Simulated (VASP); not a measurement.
# Nb6Ru (Pm-3m) in VASP: single point with PBE

Aim: the single point of Nb6Ru with PBE.

All numbers are computed with VASP 6.6.1; they aren't measurements. Logs are shortened: lines on timing, memory, paths and dates and some standing lists are left out, and cuts for length are marked.

## Step 1: The cell of the first run

Symmetry: Pm-3m, No. 221, cubic system. Conventional cell: a = 6.131 Å, b = 6.131 Å, c = 6.131 Å, α = 90.00°, β = 90.00°, γ = 90.00°. Nb (site symmetry 4mm) has 5 Nb at 2.35 to 2.68 Å within 3.1 Å. Within 6.2 Å of Ru (site symmetry m-3m) lie 24 Nb at 4.49 Å and 6 Ru at 6.13 Å.

The cell was built from a structure type or drawn by symmetry, and may not be a known phase.

## Step 2: Single point, PBE, collinear spin, ferromagnetic start

The input, INCAR:

```
SYSTEM = Nb6Ru
PREC = Accurate
ENCUT = 520
EDIFF = 1E-7
ISMEAR = 0
SIGMA = 0.1
LREAL = .False.
LASPH = .True.
NELM = 150
ALGO = Normal
ISIF = 2
LWAVE = .False.
LCHARG = .False.
ISPIN = 2
MAGMOM = 1 1 1 1 1 1 1
LORBIT = 11
LMAXMIX = 4
GGA = PE
NBANDS = 59
```

The input, KPOINTS:

```
regular mesh
0
Gamma
  4 4 4
  0 0 0
```

The input, POSCAR:

```
Nb6Ru
1.0
    6.1308095599      0.0000000000      0.0000000000
    0.0000000000      6.1308095599      0.0000000000
    0.0000000000      0.0000000000      6.1308095599
Nb Ru
6 1
Direct
    0.0000000000      0.0000000000      0.3086892282
    0.0000000000      0.0000000000      0.6913107718
    0.3086892282      0.0000000000      0.0000000000
    0.6913107718      0.0000000000      0.0000000000
    0.0000000000      0.3086892282      0.0000000000
    0.0000000000      0.6913107718      0.0000000000
    0.5000000000      0.5000000000      0.5000000000
```

Potentials or basis: VASP PAW PBE potentials, release 64 (Nb_sv, Ru_pv).

Run with:

```console
$ cat potpaw_PBE.64/Nb_sv/POTCAR potpaw_PBE.64/Ru_pv/POTCAR > POTCAR
$ mpirun -np 1 vasp_std > vasp.out
```

OUTCAR:

```text
SYSTEM = Nb6Ru
   PREC = Accurate
   ENCUT = 520
   EDIFF = 1E-7
   ISMEAR = 0
   LREAL = .False.
   LASPH = .True.
   NELM = 150
   ISIF = 2
   ISPIN = 2
   LORBIT = 11
   GGA = PE

 ion  position               nearest neighbor table
   1  0.000  0.000  0.309-   2 2.35   3 2.68   4 2.68   5 2.68   6 2.68
   2  0.000  0.000  0.691-   1 2.35   3 2.68   4 2.68   5 2.68   6 2.68
   3  0.309  0.000  0.000-   4 2.35   2 2.68   1 2.68   5 2.68   6 2.68
   4  0.691  0.000  0.000-   3 2.35   2 2.68   1 2.68   5 2.68   6 2.68
   5  0.000  0.309  0.000-   6 2.35   2 2.68   3 2.68   4 2.68   1 2.68
   6  0.000  0.691  0.000-   5 2.35   2 2.68   3 2.68   4 2.68   1 2.68
   7  0.500  0.500  0.500-

  LATTYP: Found a simple cubic cell.
 ALAT       =     6.1308095599

  Lattice vectors:

 A1 = (   6.1308095599,   0.0000000000,   0.0000000000)
 A2 = (   0.0000000000,   6.1308095599,   0.0000000000)
 A3 = (   0.0000000000,   0.0000000000,   6.1308095599)

Analysis of symmetry for initial positions (statically):
=====================================================================
 Subroutine PRICEL returns:
 Original cell was already a primitive cell.

 Routine SETGRP: Setting up the symmetry group for a
 simple cubic supercell.

 Subroutine GETGRP returns: Found 48 space group operations
 (whereof 48 operations were pure point group operations)
 out of a pool of 48 trial point group operations.

The static configuration has the point symmetry O_h .

Analysis of symmetry for dynamics (positions and initial velocities):
=====================================================================
 Subroutine PRICEL returns:
 Original cell was already a primitive cell.

 Routine SETGRP: Setting up the symmetry group for a
 simple cubic supercell.

 Subroutine GETGRP returns: Found 48 space group operations
 (whereof 48 operations were pure point group operations)
 out of a pool of 48 trial point group operations.

The dynamic configuration has the point symmetry O_h .

Analysis of structural, dynamic, and magnetic symmetry:
=====================================================================
 Subroutine PRICEL returns:
 Original cell was already a primitive cell.

 Routine SETGRP: Setting up the symmetry group for a
 simple cubic supercell.

 Subroutine GETGRP returns: Found 48 space group operations
 (whereof 48 operations were pure point group operations)
 out of a pool of 48 trial point group operations.

The overall configuration has the point symmetry O_h .

 Subroutine INISYM returns: Found 48 space group operations
 (whereof 48 operations are pure point group operations),
 and found     1 'primitive' translations

----------------------------------------------------------------------------------------

                                     Primitive cell

  volume of cell :     230.4377

  direct lattice vectors                    reciprocal lattice vectors
     6.130809560  0.000000000  0.000000000     0.163110596  0.000000000  0.000000000
     0.000000000  6.130809560  0.000000000     0.000000000  0.163110596  0.000000000
     0.000000000  0.000000000  6.130809560     0.000000000  0.000000000  0.163110596

  length of vectors
     6.130809560  6.130809560  6.130809560     0.163110596  0.163110596  0.163110596

  position of ions in fractional coordinates (direct lattice)
     0.000000000  0.000000000  0.308689228
     0.000000000  0.000000000  0.691310772
     0.308689228  0.000000000  0.000000000
     0.691310772  0.000000000  0.000000000
     0.000000000  0.308689228  0.000000000
     0.000000000  0.691310772  0.000000000
     0.500000000  0.500000000  0.500000000

  ion indices of the primitive-cell ions
   primitive index   ion index
                 1           1
                 2           2
                 3           3
                 4           4
                 5           5
                 6           6
                 7           7

[... 33 lines left out ...]
  0.500000  0.500000  0.000000      3.000000
  0.250000  0.250000  0.250000      8.000000
  0.500000  0.250000  0.250000     12.000000
  0.500000  0.500000  0.250000      6.000000
  0.500000  0.500000  0.500000      1.000000
   k-points           NKPTS =     10   k-points in BZ     NKDIM =     10   number of bands    NBANDS=     59
   number of dos      NEDOS =    301   number of ions     NIONS =      7
   total plane-waves  NPLWV = 110592
   dimension x,y,z NGX =    48 NGY =   48 NGZ =   48
   dimension x,y,z NGXF=    96 NGYF=   96 NGZF=   96
   ions per type =               6   1
   NGX,Y,Z   is equivalent  to a cutoff of  13.02, 13.02, 13.02 a.u.
   NGXF,Y,Z  is equivalent  to a cutoff of  26.03, 26.03, 26.03 a.u.
 SYSTEM =  Nb6Ru
   PREC   = accura    normal or accurate (medium, high low for compatibility)
   ISTART =      0    job   : 0-new  1-cont  2-samecut
   ICHARG =      2    charge: 1-file 2-atom 10-const
   ISPIN  =      2    spin polarized calculation?
   LNONCOLLINEAR =      F non collinear calculations
   LSORBIT =      F    spin-orbit coupling
   LASPH  =      T    aspherical Exc in radial PAW
   ENCUT  =  520.0 eV  38.22 Ry    6.18 a.u.  11.40 11.40 11.40*2*pi/ulx,y,z
   NELM   =    150;   NELMIN=  2; NELMDL= -5     # of ELM steps
   EDIFF  = 0.1E-06   stopping-criterion for ELM
   LREAL  =      F    real-space projection
   EDIFFG = 0.1E-05   stopping-criterion for IOM
   NSW    =      0    number of steps for IOM
   IBRION =     -1    ionic relax: 0-MD 1-quasi-New 2-CG
   NFREE  =      0    steps in history (QN), initial steepest desc. (CG)
   ISIF   =      2    stress and relaxation
   ISYM   =      2    0-nonsym 1-usesym 2-fastsym
   POTIM  = 0.5000    time-step for ionic-motion
   TEBEG  =    0.0;   TEEND  =   0.0 temperature during run
   PSTRESS=    0.0 pullay stress
   NELECT =      92.0000    total number of electrons
   NUPDOWN=      -1.0000    fix difference up-down
   EMIN   =  10.00;   EMAX   =-10.00  energy-range for DOS
   EFERMI =   0.00;   METHOD = LEGACY
   ISMEAR =     0;   SIGMA  =   0.10  broadening in eV -4-tet -1-fermi 0-gaus
   EFERMI_NEDOS =   21; number of points for ismear=-14 and -15
   IALGO  =     38    algorithm
   IMIX   =      4    mixing-type and parameters
     AMIX     =   0.40;   BMIX     =  1.00
     AMIX_MAG =   1.60;   BMIX_MAG =  1.00
  volume/ion in A,a.u.               =      32.92       222.15
  Fermi-wavevector in a.u.,A,eV,Ry     =   1.205460  2.277990 19.771099  1.453135
  Thomas-Fermi vector in A             =   2.341156
   LORBIT       =     11    0 simple, 1 ext, 2 COOP (PROOUT), +10 PAW based schemes
   GGA     = PE    functional components
   LHFCALC =     F    Hartree Fock is set to
   AEXX    =    0.0000 exact exchange contribution
   IVDW    =     0    specifies the selected vdW correction
   LEPSILON=     F    determine dielectric tensor
   LRPA    =     F    only Hartree local field effects (RPA)
 spin polarized calculation
 Gauss-broadening in eV      SIGMA  =   0.10
  energy-cutoff  :      520.00
  volume of cell :      230.44
 maximum number of plane-waves:      6238
 NGX is ok and might be reduce to    48
   NGX = 23   NGY = 23   NGZ = 23

 number of electron      92.0000007 magnetization       0.0073017

 Free energy of the ion-electron system (eV)
  ---------------------------------------------------
  ext. energy  EPLUGINS =         0.00000000
  ---------------------------------------------------
  free energy    TOTEN  =       -48.76512983 eV

  energy without entropy =      -48.64050906  energy(sigma->0) =      -48.70281945

 E-fermi :   3.9773     XC(G=0):  -8.9669

 val. band max:        3.9640027653   @ k =   0.5000   0.0000   0.0000
 cond. band min:       3.9861787979   @ k =   0.2500   0.0000   0.0000
 fundamental gap:      0.0221760326
 Fermi energy:         3.9772646385

 spin component 1

 k-point     1 :       0.0000    0.0000    0.0000
  band No.  band energies     occupation
      1     -50.8823      1.00000
      2     -50.5757      1.00000
      3     -50.5757      1.00000
      4     -50.2698      1.00000
      5     -50.2698      1.00000
      6     -50.2698      1.00000
[... 599 lines left out ...]
     57       6.0312      0.00000
     58       6.0312      0.00000
 Fermi energy:         3.9772646385

 spin component 2

 k-point     1 :       0.0000    0.0000    0.0000
  band No.  band energies     occupation
      1     -50.8817      1.00000
      2     -50.5751      1.00000
      3     -50.5751      1.00000
      4     -50.2693      1.00000
      5     -50.2693      1.00000
      6     -50.2693      1.00000
[... 599 lines left out ...]
     57       6.0318      0.00000
     58       6.0318      0.00000
 [bands above 58 left out]

------------------------ aborting loop because EDIFF is reached ----------------------------------------

  FORCE on cell =-STRESS in cart. coord.  units (eV):
  Direction    XX          YY          ZZ          XY          YZ          ZX
  --------------------------------------------------------------------------------------
  -------------------------------------------------------------------------------------
  Total       -0.1252951     -0.1252951     -0.1252951     -0.0000000     -0.0000000      0.0000000
  in kB       -0.8711466     -0.8711466     -0.8711466     -0.0000000     -0.0000000      0.0000000
  external PRESSURE =      -0.8711466 kB  Pullay stress =       0.0000000 kB

 VOLUME and BASIS-vectors are now :
 -----------------------------------------------------------------------------
  energy-cutoff  :      520.00
  volume of cell :      230.44
      direct lattice vectors                 reciprocal lattice vectors
     6.130809560  0.000000000  0.000000000     0.163110596  0.000000000  0.000000000
     0.000000000  6.130809560  0.000000000     0.000000000  0.163110596  0.000000000
     0.000000000  0.000000000  6.130809560     0.000000000  0.000000000  0.163110596

 POSITION                                       TOTAL-FORCE (eV/Angst)
 -----------------------------------------------------------------------------------
      0.00000      0.00000      1.89251        -0.000000     -0.000000     -0.045836
      0.00000      0.00000      4.23829         0.000000      0.000000      0.045836
      1.89251      0.00000      0.00000        -0.045836     -0.000000      0.000000
      4.23829      0.00000      0.00000         0.045836      0.000000     -0.000000
      0.00000      1.89251      0.00000         0.000000     -0.045836      0.000000
      0.00000      4.23829      0.00000         0.000000      0.045836     -0.000000
      3.06540      3.06540      3.06540         0.000000      0.000000      0.000000
 -----------------------------------------------------------------------------------
    total drift:                                0.000000     -0.000000      0.000000

  FREE ENERGIE OF THE ION-ELECTRON SYSTEM (eV)
  ---------------------------------------------------
  free  energy   TOTEN  =       -48.7651298323 eV

  energy  without entropy=      -48.6405090635  energy(sigma->0) =      -48.70281945

 total charge

# of ion       s       p       d       tot
------------------------------------------
    1        2.240   5.930   2.789  10.960
    2        2.240   5.930   2.789  10.960
    3        2.240   5.930   2.789  10.960
    4        2.240   5.930   2.789  10.960
    5        2.240   5.930   2.789  10.960
    6        2.240   5.930   2.789  10.960
    7        0.135   5.985   6.013  12.133
--------------------------------------------------
tot         13.577  41.567  22.747  77.892

 magnetization (x)

# of ion       s       p       d       tot
------------------------------------------
    1        0.000   0.000   0.001   0.001
    2        0.000   0.000   0.001   0.001
    3        0.000   0.000   0.001   0.001
    4        0.000   0.000   0.001   0.001
    5        0.000   0.000   0.001   0.001
    6        0.000   0.000   0.001   0.001
    7        0.000   0.000  -0.002  -0.002
--------------------------------------------------
tot          0.000   0.000   0.003   0.004
```

It took 7.6 min on 1 thread of Intel Xeon 6975P-C (Granite Rapids), shared host; peak memory 0.53 GiB.

What came out:

```
Free energy                                           : -48.7651 eV
Pressure                                              : -0.1 GPa
Largest force                                         : 0.046 eV/Å
Band gap on the k mesh                                : zero (filled and empty bands overlap)
Net moment                                            : 0.01 μB per cell
Valence electrons inside the program's atomic spheres : Nb 10.96; Ru 12.13
```

Forces in eV/Å, atoms in the order of the input:
```
Nb   0.000  0.000 -0.046
Nb   0.000  0.000  0.046
Nb  -0.046  0.000  0.000
Nb   0.046  0.000  0.000
Nb   0.000 -0.046  0.000
Nb   0.000  0.046  0.000
Ru   0.000  0.000  0.000
```

Levels at points of the mesh, in eV from the Fermi level:
Spin up:
```
           k point  band 44  band 45  band 46  band 47  band 48  band 49
(0.00, 0.00, 0.00)    -0.09    -0.03    -0.03     0.53     0.53     0.53
(0.50, 0.00, 0.00)    -0.09    -0.07    -0.01     0.01     0.01     0.55
(0.50, 0.50, 0.00)    -0.33    -0.26    -0.14    -0.12     0.07     0.11
(0.50, 0.50, 0.50)    -0.02    -0.02    -0.02     0.18     0.18     0.18
```
Spin down:
```tsv
k point	band 44	band 45	band 46	band 47	band 48	band 49
(0.00, 0.00, 0.00)	-0.08	-0.03	-0.03	0.53	0.53	0.53
(0.50, 0.00, 0.00)	-0.09	-0.07	-0.01	0.01	0.01	0.55
(0.50, 0.50, 0.00)	-0.33	-0.26	-0.14	-0.12	0.07	0.11
(0.50, 0.50, 0.50)	-0.02	-0.02	-0.02	0.18	0.18	0.18
```
